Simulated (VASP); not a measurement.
# MgS (F-43m) in VASP: a series of runs

The runs below take MgS through single point, relaxation of cell and atoms, with LDA.

All numbers are computed with VASP 6.6.1; they aren't measurements. Logs are shortened: lines on timing, memory, paths and dates and some standing lists are left out, and cuts for length are marked.

## Step 1: The cell of the first run

It takes space group F-43m (No. 216, cubic). Conventional cell: a = 5.537 Å, b = 5.537 Å, c = 5.537 Å, α = 90.00°, β = 90.00°, γ = 90.00°. Within 3.2 Å of Mg (site symmetry -43m) lie 4 S at 2.40 Å. S (site symmetry -43m) has 4 Mg at 2.40 Å within 3.2 Å.

## Step 2: Single point, LDA

The input, INCAR:

```
ALGO = Normal
EDIFF = 1E-6
ENCUT = 600
GGA = CA
GGA_COMPAT = False
ISIF = 2
ISMEAR = 0
LASPH = True
LCHARG = False
LREAL = False
LWAVE = False
NBANDS = 11
NELM = 120
PREC = Accurate
SIGMA = 0.01
```

The input, KPOINTS:

```
k-points
0
Gamma
  10 10 10
```

The input, POSCAR:

```
MgS
1.0
    0.0000000000      2.7685632501      2.7685632501
    2.7685632501      0.0000000000      2.7685632501
    2.7685632501      2.7685632501      0.0000000000
Mg S
1 1
Direct
    0.0000000000      0.0000000000      0.0000000000
    0.7500000000      0.7500000000      0.7500000000
```

Potentials or basis: VASP PAW LDA potentials, release 64 (Mg, S).

Command:

```
> cat potpaw_LDA.64/Mg/POTCAR potpaw_LDA.64/S/POTCAR > POTCAR
> mpirun -np 1 vasp_std > vasp.out
```

OUTCAR:

```text
EDIFF = 1E-6
   ENCUT = 600
   GGA = CA
   ISIF = 2
   ISMEAR = 0
   LASPH = True
   LREAL = False
   NELM = 120
   PREC = Accurate

 ion  position               nearest neighbor table
   1  0.000  0.000  0.000-   2 2.40   2 2.40   2 2.40   2 2.40
   2  0.750  0.750  0.750-   1 2.40   1 2.40   1 2.40   1 2.40

  LATTYP: Found a face centered cubic cell.
 ALAT       =     5.5371265002

  Lattice vectors:

 A1 = (   0.0000000000,   2.7685632501,   2.7685632501)
 A2 = (   2.7685632501,   0.0000000000,   2.7685632501)
 A3 = (   2.7685632501,   2.7685632501,   0.0000000000)

Analysis of symmetry for initial positions (statically):
=====================================================================
 Subroutine PRICEL returns:
 Original cell was already a primitive cell.

 Routine SETGRP: Setting up the symmetry group for a
 face centered cubic supercell.

 Subroutine GETGRP returns: Found 24 space group operations
 (whereof 24 operations were pure point group operations)
 out of a pool of 48 trial point group operations.

The static configuration has the point symmetry T_d .

Analysis of symmetry for dynamics (positions and initial velocities):
=====================================================================
 Subroutine PRICEL returns:
 Original cell was already a primitive cell.

 Routine SETGRP: Setting up the symmetry group for a
 face centered cubic supercell.

 Subroutine GETGRP returns: Found 24 space group operations
 (whereof 24 operations were pure point group operations)
 out of a pool of 48 trial point group operations.

The dynamic configuration has the point symmetry T_d .

 Subroutine INISYM returns: Found 24 space group operations
 (whereof 24 operations are pure point group operations),
 and found     1 'primitive' translations

----------------------------------------------------------------------------------------

                                     Primitive cell

  volume of cell :      42.4418

  direct lattice vectors                    reciprocal lattice vectors
     0.000000000  2.768563250  2.768563250    -0.180599089  0.180599089  0.180599089
     2.768563250  0.000000000  2.768563250     0.180599089 -0.180599089  0.180599089
     2.768563250  2.768563250  0.000000000     0.180599089  0.180599089 -0.180599089

  length of vectors
     3.915339697  3.915339697  3.915339697     0.312806797  0.312806797  0.312806797

  position of ions in fractional coordinates (direct lattice)
     0.000000000  0.000000000  0.000000000
     0.750000000  0.750000000  0.750000000

  ion indices of the primitive-cell ions
   primitive index   ion index
                 1           1
                 2           2

----------------------------------------------------------------------------------------

 KPOINTS: k-points

Automatic generation of k-mesh.
 Grid dimensions read from file:
 generate k-points for:   10   10   10

 Generating k-lattice:

  Cartesian coordinates                     Fractional coordinates (reciprocal lattice)
    -0.018059909  0.018059909  0.018059909     0.100000000  0.000000000  0.000000000
     0.018059909 -0.018059909  0.018059909     0.000000000  0.100000000  0.000000000
     0.018059909  0.018059909 -0.018059909     0.000000000  0.000000000  0.100000000

  Length of vectors
     0.031280680  0.031280680  0.031280680

  Shift w.r.t. Gamma in fractional coordinates (k-lattice)
     0.000000000  0.000000000  0.000000000

 Subroutine IBZKPT returns following result:
 ===========================================

 Found     47 irreducible k-points:

 Following reciprocal coordinates:
            Coordinates               Weight
  0.000000  0.000000  0.000000      1.000000
  0.100000  0.000000  0.000000      8.000000
  0.200000  0.000000  0.000000      8.000000
  0.300000  0.000000  0.000000      8.000000
  0.400000  0.000000  0.000000      8.000000
  0.500000  0.000000  0.000000      4.000000
[... 16 lines left out ...]
  0.300000  0.300000  0.000000      6.000000
  0.400000  0.300000  0.000000     24.000000
 [... further k-points ...]
   k-points           NKPTS =     47   k-points in BZ     NKDIM =     47   number of bands    NBANDS=     11
   number of dos      NEDOS =    301   number of ions     NIONS =      2
   total plane-waves  NPLWV =  32768
   dimension x,y,z NGX =    32 NGY =   32 NGZ =   32
   dimension x,y,z NGXF=    64 NGYF=   64 NGZF=   64
   ions per type =               1   1
   NGX,Y,Z   is equivalent  to a cutoff of  13.59, 13.59, 13.59 a.u.
   NGXF,Y,Z  is equivalent  to a cutoff of  27.17, 27.17, 27.17 a.u.
 SYSTEM =  unknown system
   PREC   = accura    normal or accurate (medium, high low for compatibility)
   ISTART =      0    job   : 0-new  1-cont  2-samecut
   ICHARG =      2    charge: 1-file 2-atom 10-const
   ISPIN  =      1    spin polarized calculation?
   LNONCOLLINEAR =      F non collinear calculations
   LSORBIT =      F    spin-orbit coupling
   LASPH  =      T    aspherical Exc in radial PAW
   ENCUT  =  600.0 eV  44.10 Ry    6.64 a.u.   7.82  7.82  7.82*2*pi/ulx,y,z
   NELM   =    120;   NELMIN=  2; NELMDL= -5     # of ELM steps
   EDIFF  = 0.1E-05   stopping-criterion for ELM
   LREAL  =      F    real-space projection
   EDIFFG = 0.1E-04   stopping-criterion for IOM
   NSW    =      0    number of steps for IOM
   IBRION =     -1    ionic relax: 0-MD 1-quasi-New 2-CG
   NFREE  =      0    steps in history (QN), initial steepest desc. (CG)
   ISIF   =      2    stress and relaxation
   ISYM   =      2    0-nonsym 1-usesym 2-fastsym
   POTIM  = 0.5000    time-step for ionic-motion
   TEBEG  =    0.0;   TEEND  =   0.0 temperature during run
   PSTRESS=    0.0 pullay stress
   NELECT =       8.0000    total number of electrons
   NUPDOWN=      -1.0000    fix difference up-down
   EMIN   =  10.00;   EMAX   =-10.00  energy-range for DOS
   EFERMI =   0.00;   METHOD = LEGACY
   ISMEAR =     0;   SIGMA  =   0.01  broadening in eV -4-tet -1-fermi 0-gaus
   EFERMI_NEDOS =   21; number of points for ismear=-14 and -15
   IALGO  =     38    algorithm
   IMIX   =      4    mixing-type and parameters
     AMIX     =   0.40;   BMIX     =  1.00
     AMIX_MAG =   1.60;   BMIX_MAG =  1.00
  volume/ion in A,a.u.               =      21.22       143.21
  Fermi-wavevector in a.u.,A,eV,Ry     =   0.938657  1.773805 11.987787  0.881077
  Thomas-Fermi vector in A             =   2.065891
   LORBIT       =      0    0 simple, 1 ext, 2 COOP (PROOUT), +10 PAW based schemes
   GGA     = CA    functional components
   LHFCALC =     F    Hartree Fock is set to
   AEXX    =    0.0000 exact exchange contribution
   IVDW    =     0    specifies the selected vdW correction
   LEPSILON=     F    determine dielectric tensor
   LRPA    =     F    only Hartree local field effects (RPA)
 non-spin polarized calculation
 Gauss-broadening in eV      SIGMA  =   0.01
  energy-cutoff  :      600.00
  volume of cell :       42.44
 maximum number of plane-waves:      1428
   NGX = 15   NGY = 15   NGZ = 15

 number of electron       7.9999999 magnetization

 Free energy of the ion-electron system (eV)
  ---------------------------------------------------
  ext. energy  EPLUGINS =         0.00000000
  ---------------------------------------------------
  free energy    TOTEN  =        -9.38844617 eV

  energy without entropy =       -9.38844617  energy(sigma->0) =       -9.38844617

 E-fermi :   1.4333     XC(G=0):  -9.0180

 val. band max:        1.3309220592   @ k =   0.0000   0.0000   0.0000
 cond. band min:       4.8659407415   @ k =   0.0000   0.0000   0.0000
 fundamental gap:      3.5350186823
 Fermi energy:         1.4332516887

 k-point     1 :       0.0000    0.0000    0.0000
  band No.  band energies     occupation
      1     -10.1402      2.00000
      2       1.3309      2.00000
      3       1.3309      2.00000
      4       1.3309      2.00000
      5       4.8659      0.00000
      6       9.2676      0.00000
      7       9.2676      0.00000
      8       9.2676      0.00000
      9      12.2090      0.00000
     10      12.2090      0.00000
     11      15.2373      0.00000

 k-point     2 :       0.1000    0.0000    0.0000
  band No.  band energies     occupation
      1     -10.0744      2.00000
      2       0.8167      2.00000
      3       1.2926      2.00000
      4       1.2926      2.00000
      5       5.3515      0.00000
      6       9.1384      0.00000
      7       9.3998      0.00000
      8       9.3998      0.00000
      9      11.8372      0.00000
     10      11.8372      0.00000
     11      14.7043      0.00000

 k-point     3 :       0.2000    0.0000    0.0000
  band No.  band energies     occupation
      1      -9.8928      2.00000
      2      -0.1908      2.00000
      3       1.1972      2.00000
      4       1.1972      2.00000
      5       6.1420      0.00000
      6       9.0656      0.00000
      7       9.5483      0.00000
      8       9.5483      0.00000
      9      11.5686      0.00000
     10      11.5686      0.00000
     11      13.9050      0.00000

 k-point     4 :       0.3000    0.0000    0.0000
  band No.  band energies     occupation
      1      -9.6459      2.00000
      2      -1.1658      2.00000
      3       1.0881      2.00000
      4       1.0881      2.00000
      5       6.4885      0.00000
      6       9.3123      0.00000
      7       9.3123      0.00000
      8       9.4496      0.00000
      9      12.2266      0.00000
     10      12.2266      0.00000
     11      13.5115      0.00000

 k-point     5 :       0.4000    0.0000    0.0000
  band No.  band energies     occupation
      1      -9.4228      2.00000
      2      -1.8619      2.00000
      3       1.0060      2.00000
      4       1.0060      2.00000
      5       6.4773      0.00000
      6       9.0029      0.00000
      7       9.0029      0.00000
      8       9.8907      0.00000
      9      13.5342      0.00000
     10      13.5342      0.00000
     11      13.8710      0.00000
[... 211 lines left out ...]
 k-point    21 :      -0.3000    0.2000    0.0000
  band No.  band energies     occupation
      1      -9.3531      2.00000
      2      -1.4552      2.00000
      3      -0.0622      2.00000
      4       0.9543      2.00000
      5       7.5971      0.00000
      6       8.0749      0.00000
      7       9.6590      0.00000
      8       9.8192      0.00000
      9      11.6974      0.00000
     10      14.8157      0.00000
     11      15.6501      0.00000

 k-point    22 :      -0.2000    0.2000    0.0000
  band No.  band energies     occupation
      1      -9.5628      2.00000
      2      -1.0035      2.00000
      3       0.2578      2.00000
      4       1.1253      2.00000
      5       7.4959      0.00000
      6       8.4346      0.00000
      7       9.0697      0.00000
      8       9.9031      0.00000
      9      10.7480      0.00000
     10      14.1145      0.00000
     11      15.7456      0.00000

 k-point    23 :       0.3000    0.3000    0.0000
  band No.  band energies     occupation
      1      -9.4838      2.00000
      2      -0.9612      2.00000
      3       0.5321      2.00000
      4       0.5321      2.00000
      5       6.0784      0.00000
      6       7.4899      0.00000
      7      10.3669      0.00000
      8      11.5209      0.00000
      9      11.5209      0.00000
     10      13.7719      0.00000
     11      17.3601      0.00000

 k-point    24 :       0.4000    0.3000    0.0000
  band No.  band energies     occupation
      1      -9.3090      2.00000
      2      -1.3191      2.00000
      3       0.2551      2.00000
      4       0.4249      2.00000
      5       5.8453      0.00000
      6       7.4636      0.00000
      7      10.5891      0.00000
      8      11.7120      0.00000
      9      12.6398      0.00000
     10      14.6777      0.00000
     11      16.6210      0.00000

 [... further k-points ...]

------------------------ aborting loop because EDIFF is reached ----------------------------------------

  FORCE on cell =-STRESS in cart. coord.  units (eV):
  Direction    XX          YY          ZZ          XY          YZ          ZX
  --------------------------------------------------------------------------------------
  -------------------------------------------------------------------------------------
  Total        0.4445185      0.4445185      0.4445185      0.0000000      0.0000000      0.0000000
  in kB       16.7805854     16.7805854     16.7805854      0.0000000      0.0000000      0.0000000
  external PRESSURE =      16.7805854 kB  Pullay stress =       0.0000000 kB

 VOLUME and BASIS-vectors are now :
 -----------------------------------------------------------------------------
  energy-cutoff  :      600.00
  volume of cell :       42.44
      direct lattice vectors                 reciprocal lattice vectors
     0.000000000  2.768563250  2.768563250    -0.180599089  0.180599089  0.180599089
     2.768563250  0.000000000  2.768563250     0.180599089 -0.180599089  0.180599089
     2.768563250  2.768563250  0.000000000     0.180599089  0.180599089 -0.180599089

 POSITION                                       TOTAL-FORCE (eV/Angst)
 -----------------------------------------------------------------------------------
      0.00000      0.00000      0.00000        -0.000000      0.000000      0.000000
      4.15284      4.15284      4.15284         0.000000     -0.000000     -0.000000
 -----------------------------------------------------------------------------------
    total drift:                               -0.000000     -0.000000     -0.000000

  FREE ENERGIE OF THE ION-ELECTRON SYSTEM (eV)
  ---------------------------------------------------
  free  energy   TOTEN  =        -9.3884461745 eV

  energy  without entropy=       -9.3884461745  energy(sigma->0) =       -9.38844617
```

Wall time 43 s (1 thread of Intel Xeon 8259CL, shared host); peak memory 0.14 GiB.

What came out:

```
Free energy            : -9.3884 eV
Pressure               : 1.7 GPa
Band gap on the k mesh : 3.54 eV
```

A k mesh can miss the band edges.

[end of part 1 of 2]
